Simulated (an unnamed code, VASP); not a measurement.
# Br in VASP and in the unnamed code

INCAR

```
SYSTEM = Br
  ALGO = Normal
  EDIFF = 1E-6
  ENCUT = 520
  GGA = PE
  ISIF = 2
  ISMEAR = 0
  IVDW = 12
  LASPH = .TRUE.
  LCHARG = .FALSE.
  LREAL = .FALSE.
  LWAVE = .FALSE.
  NBANDS = 10
  NELM = 80
  PREC = Accurate
  SIGMA = 0.15
```

The input KPOINTS:

```
k-points
0
G
  22 22 22
  0 0 0
```

File POSCAR:

```
Br
1.0
   -1.5684883915      1.4263598404      3.6715357979
    1.4263598404     -1.5684883915      3.6715357979
    1.5116223850      1.5116223850     -3.7284018044
Br
1
Direct
    0.0000000000      0.0000000000      0.0000000000
```

Input for the unnamed code:

```yaml
crystal:
  lattice:
    - [-1.5684883915, 1.4263598404, 3.6715357979]
    - [1.4263598404, -1.5684883915, 3.6715357979]
    - [1.511622385, 1.511622385, -3.7284018044]
  atoms:
    - { symbol: Br, position: [0.0, 0.0, 0.0] }
basis:
  ecutwfc: 420
kpoints:
  mp_grid: { grid: [22, 22, 22] }
hamiltonian:
  xc: pbe
  dispersion: d3bj
scf:
  occupations: { method: gaussian, width: 0.15 }
output:
  forces: true
  stress: true
  eigenvalues: true
  write_density: true
  write_potential: true
  elf: true
  volumetric_format: npy
```

Change from the starting cell: equal engineering shear yz, xz and xy -0.0400, equal normal strain along x, y and z +0.0333.

Alike in both runs: task single point; functional PBE; dispersion D3(BJ); k mesh 22 × 22 × 22; occupations gaussian, width 0.15 eV; no spin polarisation.

|  | VASP | unnamed code |
| --- | --- | --- |
| version | VASP 6.6.1 | unnamed code |
| potentials or method | VASP PAW PBE potentials, release 64 (Br) | scalar-relativistic, plane waves, PAW |
| plane-wave cutoff (eV) | 520 | 420 |
| valence electrons in the cell | 7 | 7 |

|  | VASP | unnamed code | unnamed code less VASP |
| --- | --- | --- | --- |
| gap on the k mesh at the Fermi level (eV) | none | none | - |
| pressure (GPa) | -2.8 | -2.8 | 0.00 |
| traceless stress, the component that is largest in VASP (GPa) | 2.50 | 2.51 | +0.007 |

A gap of «none» marks a metal or a gap that the smearing closes.

Run times:

|  | VASP | unnamed code |
| --- | --- | --- |
| wall time | not given | 30 s |
| run on | 1 core | 1 thread |
| processor | Intel Xeon 8259CL | Intel Xeon 6975P-C (Granite Rapids) |
| launch command | `mpirun -np 1 vasp_std > vasp.out` | `dft run input.yaml --threads 1 --pin off --max-ram 2048MiB --backend cpu --events-out ev --progress --plain --runs-dir out` |

Each run was timed once on a shared host, so it is rough. A run may also have computed things that aren't shown. The unnamed code was a development build. These times show the scale of the cost.
